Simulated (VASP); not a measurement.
# Hf (Pm-3m) in VASP: single point with PBEsol

Aim: the single point of Hf with PBEsol.

All numbers are computed with VASP 6.6.1; they aren't measurements. Logs are shortened: lines on timing, memory, paths and dates and some standing lists are left out, and cuts for length are marked.

## 1. The cell of the first run

Symmetry: Pm-3m, No. 221, cubic system. Conventional cell: a = 3.227 Å, b = 3.227 Å, c = 3.227 Å, α = 90.00°, β = 90.00°, γ = 90.00°. Hf (site symmetry m-3m) has 6 Hf at 3.23 Å within 4.2 Å.

## 2. Single point, PBEsol

File INCAR:

```
SYSTEM = Hf
ALGO = Normal
EDIFF = 1E-6
ENCUT = 500
GGA = PS
GGA_COMPAT = .FALSE.
ISIF = 2
ISMEAR = -1
LASPH = .TRUE.
LCHARG = .TRUE.
LELF = .TRUE.
LREAL = .FALSE.
LVHAR = .TRUE.
LWAVE = .FALSE.
NBANDS = 11
NELM = 120
PREC = Accurate
SIGMA = 0.15
```

File KPOINTS:

```
k-points
0
G
  7 7 7
  0 0 0
```

File POSCAR:

```
Hf
1.0
    3.2270000000      0.0000000000      0.0000000000
    0.0000000000      3.2270000000      0.0000000000
    0.0000000000      0.0000000000      3.2270000000
Hf
1
Direct
    0.0000000000      0.0000000000      0.0000000000
```

Potentials or basis: VASP PAW PBE potentials, release 64 (Hf_pv).

The run is started by

```
$ cat potpaw_PBE.64/Hf_pv/POTCAR > POTCAR
$ mpirun -np 1 vasp_std > vasp.out
```

OUTCAR:

```text
SYSTEM = Hf
   EDIFF = 1E-6
   ENCUT = 500
   GGA = PS
   ISIF = 2
   ISMEAR = -1
   LASPH = .TRUE.
   LREAL = .FALSE.
   NELM = 120
   PREC = Accurate

 ion  position               nearest neighbor table
   1  0.000  0.000  0.000-

  LATTYP: Found a simple cubic cell.
 ALAT       =     3.2270000000

  Lattice vectors:

 A1 = (   3.2270000000,   0.0000000000,   0.0000000000)
 A2 = (   0.0000000000,   3.2270000000,   0.0000000000)
 A3 = (   0.0000000000,   0.0000000000,   3.2270000000)

Analysis of symmetry for initial positions (statically):
=====================================================================
 Subroutine PRICEL returns:
 Original cell was already a primitive cell.

 Routine SETGRP: Setting up the symmetry group for a
 simple cubic supercell.

 Subroutine GETGRP returns: Found 48 space group operations
 (whereof 48 operations were pure point group operations)
 out of a pool of 48 trial point group operations.

The static configuration has the point symmetry O_h .

Analysis of symmetry for dynamics (positions and initial velocities):
=====================================================================
 Subroutine PRICEL returns:
 Original cell was already a primitive cell.

 Routine SETGRP: Setting up the symmetry group for a
 simple cubic supercell.

 Subroutine GETGRP returns: Found 48 space group operations
 (whereof 48 operations were pure point group operations)
 out of a pool of 48 trial point group operations.

The dynamic configuration has the point symmetry O_h .

 Subroutine INISYM returns: Found 48 space group operations
 (whereof 48 operations are pure point group operations),
 and found     1 'primitive' translations

----------------------------------------------------------------------------------------

                                     Primitive cell

  volume of cell :      33.6045

  direct lattice vectors                    reciprocal lattice vectors
     3.227000000  0.000000000  0.000000000     0.309885342  0.000000000  0.000000000
     0.000000000  3.227000000  0.000000000     0.000000000  0.309885342  0.000000000
     0.000000000  0.000000000  3.227000000     0.000000000  0.000000000  0.309885342

  length of vectors
     3.227000000  3.227000000  3.227000000     0.309885342  0.309885342  0.309885342

  position of ions in fractional coordinates (direct lattice)
     0.000000000  0.000000000  0.000000000

  ion indices of the primitive-cell ions
   primitive index   ion index
                 1           1

----------------------------------------------------------------------------------------

 KPOINTS: k-points

Automatic generation of k-mesh.
 Grid dimensions read from file:
 generate k-points for:    7    7    7

 Generating k-lattice:

  Cartesian coordinates                     Fractional coordinates (reciprocal lattice)
     0.044269335  0.000000000  0.000000000     0.142857143  0.000000000  0.000000000
     0.000000000  0.044269335  0.000000000     0.000000000  0.142857143  0.000000000
     0.000000000  0.000000000  0.044269335     0.000000000  0.000000000  0.142857143

  Length of vectors
     0.044269335  0.044269335  0.044269335

  Shift w.r.t. Gamma in fractional coordinates (k-lattice)
     0.000000000  0.000000000  0.000000000

 Subroutine IBZKPT returns following result:
 ===========================================

 Found     20 irreducible k-points:

 Following reciprocal coordinates:
            Coordinates               Weight
  0.000000  0.000000  0.000000      1.000000
  0.142857  0.000000  0.000000      6.000000
  0.285714  0.000000  0.000000      6.000000
  0.428571  0.000000  0.000000      6.000000
  0.142857  0.142857  0.000000     12.000000
  0.285714  0.142857  0.000000     24.000000
[... 12 lines left out ...]
  0.428571  0.428571  0.285714     24.000000
  0.428571  0.428571  0.428571      8.000000
   k-points           NKPTS =     20   k-points in BZ     NKDIM =     20   number of bands    NBANDS=     11
   number of dos      NEDOS =    301   number of ions     NIONS =      1
   total plane-waves  NPLWV =  13824
   dimension x,y,z NGX =    24 NGY =   24 NGZ =   24
   dimension x,y,z NGXF=    48 NGYF=   48 NGZF=   48
   ions per type =               1
   NGX,Y,Z   is equivalent  to a cutoff of  12.36, 12.36, 12.36 a.u.
   NGXF,Y,Z  is equivalent  to a cutoff of  24.73, 24.73, 24.73 a.u.
 SYSTEM =  Hf
   PREC   = accura    normal or accurate (medium, high low for compatibility)
   ISTART =      0    job   : 0-new  1-cont  2-samecut
   ICHARG =      2    charge: 1-file 2-atom 10-const
   ISPIN  =      1    spin polarized calculation?
   LNONCOLLINEAR =      F non collinear calculations
   LSORBIT =      F    spin-orbit coupling
   LASPH  =      T    aspherical Exc in radial PAW
   ENCUT  =  500.0 eV  36.75 Ry    6.06 a.u.   5.88  5.88  5.88*2*pi/ulx,y,z
   NELM   =    120;   NELMIN=  2; NELMDL= -5     # of ELM steps
   EDIFF  = 0.1E-05   stopping-criterion for ELM
   LREAL  =      F    real-space projection
   EDIFFG = 0.1E-04   stopping-criterion for IOM
   NSW    =      0    number of steps for IOM
   IBRION =     -1    ionic relax: 0-MD 1-quasi-New 2-CG
   NFREE  =      0    steps in history (QN), initial steepest desc. (CG)
   ISIF   =      2    stress and relaxation
   ISYM   =      2    0-nonsym 1-usesym 2-fastsym
   POTIM  = 0.5000    time-step for ionic-motion
   TEBEG  =    0.0;   TEEND  =   0.0 temperature during run
   PSTRESS=    0.0 pullay stress
   NELECT =      10.0000    total number of electrons
   NUPDOWN=      -1.0000    fix difference up-down
   EMIN   =  10.00;   EMAX   =-10.00  energy-range for DOS
   EFERMI =   0.00;   METHOD = LEGACY
   ISMEAR =    -1;   SIGMA  =   0.15  broadening in eV -4-tet -1-fermi 0-gaus
   EFERMI_NEDOS =   21; number of points for ismear=-14 and -15
   IALGO  =     38    algorithm
   IMIX   =      4    mixing-type and parameters
     AMIX     =   0.40;   BMIX     =  1.00
     AMIX_MAG =   1.60;   BMIX_MAG =  1.00
  volume/ion in A,a.u.               =      33.60       226.77
  Fermi-wavevector in a.u.,A,eV,Ry     =   1.092972  2.065418 16.253366  1.194589
  Thomas-Fermi vector in A             =   2.229249
   LORBIT       =      0    0 simple, 1 ext, 2 COOP (PROOUT), +10 PAW based schemes
   GGA     = PS    functional components
   LHFCALC =     F    Hartree Fock is set to
   AEXX    =    0.0000 exact exchange contribution
   IVDW    =     0    specifies the selected vdW correction
   LEPSILON=     F    determine dielectric tensor
   LRPA    =     F    only Hartree local field effects (RPA)
 non-spin polarized calculation
  energy-cutoff  :      500.00
  volume of cell :       33.60
 maximum number of plane-waves:       870
 NGX is ok and might be reduce to    24
   NGX = 11   NGY = 11   NGZ = 11

 number of electron      10.0000001 magnetization

 Free energy of the ion-electron system (eV)
  ---------------------------------------------------
  ext. energy  EPLUGINS =         0.00000000
  ---------------------------------------------------
  free energy    TOTEN  =        -8.86079007 eV

  energy without entropy =       -8.68718558  energy(sigma->0) =       -8.77398782

 E-fermi :   1.9700     XC(G=0):  -9.5667

 val. band max:        1.9542577919   @ k =   0.2857   0.1429   0.1429
 cond. band min:       1.9724784113   @ k =   0.2857   0.2857   0.1429
 fundamental gap:      0.0182206193
 Fermi energy:         1.9700389038

 k-point     1 :       0.0000    0.0000    0.0000
  band No.  band energies     occupation
      1     -28.9474      2.00000
      2     -28.9474      2.00000
      3     -28.9474      2.00000
      4      -3.6163      2.00000
      5       1.0998      1.99397
      6       1.0998      1.99397
      7       6.4909      0.00000
      8       6.4909      0.00000
      9       6.4909      0.00000
     10      12.2850      0.00000
     11      12.2850      0.00000

 k-point     2 :       0.1429    0.0000    0.0000
  band No.  band energies     occupation
      1     -29.0127      2.00000
      2     -28.9420      2.00000
      3     -28.9420      2.00000
      4      -3.2355      2.00000
      5       1.2037      1.98799
      6       1.3705      1.96393
      7       5.9343      0.00000
      8       5.9343      0.00000
      9       6.5314      0.00000
     10      10.5170      0.00000
     11      13.0967      0.00000

 k-point     3 :       0.2857    0.0000    0.0000
  band No.  band energies     occupation
      1     -29.1567      2.00000
      2     -28.9301      2.00000
      3     -28.9301      2.00000
      4      -2.2535      2.00000
      5       1.4533      1.93815
      6       1.8606      1.34939
      7       4.9923      0.00000
      8       4.9923      0.00000
      9       6.6242      0.00000
     10       8.6448      0.00000
     11      14.0475      0.00000

 k-point     4 :       0.4286    0.0000    0.0000
  band No.  band energies     occupation
      1     -29.2696      2.00000
      2     -28.9204      2.00000
      3     -28.9204      2.00000
      4      -1.1739      2.00000
      5       1.6728      1.75763
      6       1.7651      1.59356
      7       4.4003      0.00000
      8       4.4003      0.00000
      9       6.7006      0.00000
     10       8.3216      0.00000
     11      13.4720      0.00000

 k-point     5 :       0.1429    0.1429    0.0000
  band No.  band energies     occupation
      1     -29.0091      2.00000
      2     -29.0049      2.00000
      3     -28.9368      2.00000
      4      -2.8541      2.00000
      5       1.3819      1.96113
      6       1.5845      1.85789
      7       5.2708      0.00000
      8       5.8778      0.00000
      9       6.1134      0.00000
     10      11.0701      0.00000
     11      11.5118      0.00000
[... 155 lines left out ...]
 k-point    17 :       0.2857    0.2857    0.2857
  band No.  band energies     occupation
      1     -29.1204      2.00000
      2     -29.1116      2.00000
      3     -29.1116      2.00000
      4       0.1974      1.99999
      5       2.6644      0.01934
      6       2.6644      0.01934
      7       3.9944      0.00000
      8       4.1703      0.00000
      9       4.1703      0.00000
     10      11.5850      0.00000
     11      12.3295      0.00000

 k-point    18 :       0.4286    0.2857    0.2857
  band No.  band energies     occupation
      1     -29.2234      2.00000
      2     -29.1058      2.00000
      3     -29.1002      2.00000
      4       0.8961      1.99845
      5       2.1315      0.50833
      6       2.3251      0.17141
      7       4.0105      0.00000
      8       4.2082      0.00000
      9       6.2330      0.00000
     10       9.5609      0.00000
     11      11.5976      0.00000

 k-point    19 :       0.4286    0.4286    0.2857
  band No.  band energies     occupation
      1     -29.2113      2.00000
      2     -29.2101      2.00000
      3     -29.0916      2.00000
      4       0.9407      1.99791
      5       2.0473      0.74804
      6       2.1893      0.37643
      7       3.9390      0.00000
      8       6.4348      0.00000
      9       6.6517      0.00000
     10       9.5008      0.00000
     11      10.4035      0.00000

 k-point    20 :       0.4286    0.4286    0.4286
  band No.  band energies     occupation
      1     -29.1993      2.00000
      2     -29.1977      2.00000
      3     -29.1977      2.00000
      4       1.2785      1.98030
      5       1.5502      1.88524
      6       1.5502      1.88524
      7       6.6735      0.00000
      8       6.6735      0.00000
      9       7.2510      0.00000
     10       9.2373      0.00000
     11      10.1710      0.00000

------------------------ aborting loop because EDIFF is reached ----------------------------------------

  FORCE on cell =-STRESS in cart. coord.  units (eV):
  Direction    XX          YY          ZZ          XY          YZ          ZX
  --------------------------------------------------------------------------------------
  -------------------------------------------------------------------------------------
  Total       -3.1143253     -3.1143253     -3.1143253      0.0000000      0.0000000     -0.0000000
  in kB     -148.4833145   -148.4833145   -148.4833145      0.0000000      0.0000000     -0.0000000
  external PRESSURE =    -148.4833145 kB  Pullay stress =       0.0000000 kB

 VOLUME and BASIS-vectors are now :
 -----------------------------------------------------------------------------
  energy-cutoff  :      500.00
  volume of cell :       33.60
      direct lattice vectors                 reciprocal lattice vectors
     3.227000000  0.000000000  0.000000000     0.309885342  0.000000000  0.000000000
     0.000000000  3.227000000  0.000000000     0.000000000  0.309885342  0.000000000
     0.000000000  0.000000000  3.227000000     0.000000000  0.000000000  0.309885342

 POSITION                                       TOTAL-FORCE (eV/Angst)
 -----------------------------------------------------------------------------------
      0.00000      0.00000      0.00000         0.000000      0.000000      0.000000
 -----------------------------------------------------------------------------------
    total drift:                               -0.000000     -0.000000      0.000000

  FREE ENERGIE OF THE ION-ELECTRON SYSTEM (eV)
  ---------------------------------------------------
  free  energy   TOTEN  =        -8.8607900673 eV

  energy  without entropy=       -8.6871855788  energy(sigma->0) =       -8.77398782
```

Run time: 12 s. Hardware: 1 thread of Intel Xeon 8259CL, shared host; peak memory 0.13 GiB.

What came out:

```
Free energy            : -8.8608 eV
Pressure               : -14.8 GPa
Band gap on the k mesh : zero (band 5 reaches 2.66 eV, above the bottom of band 6 at 1.10 eV)
```

Levels at points of the mesh, in eV from the Fermi level:
| k point | band 3 | band 4 | band 5 | band 6 | band 7 | band 8 |
| --- | --- | --- | --- | --- | --- | --- |
| (0.00, 0.00, 0.00) | -30.92 | -5.59 | -0.87 | -0.87 | 4.52 | 4.52 |

Caveat: the PAW data sets were made with another functional, which shifts forces and pressure a little; spin-orbit coupling is left out, which moves the levels of the heavy elements.
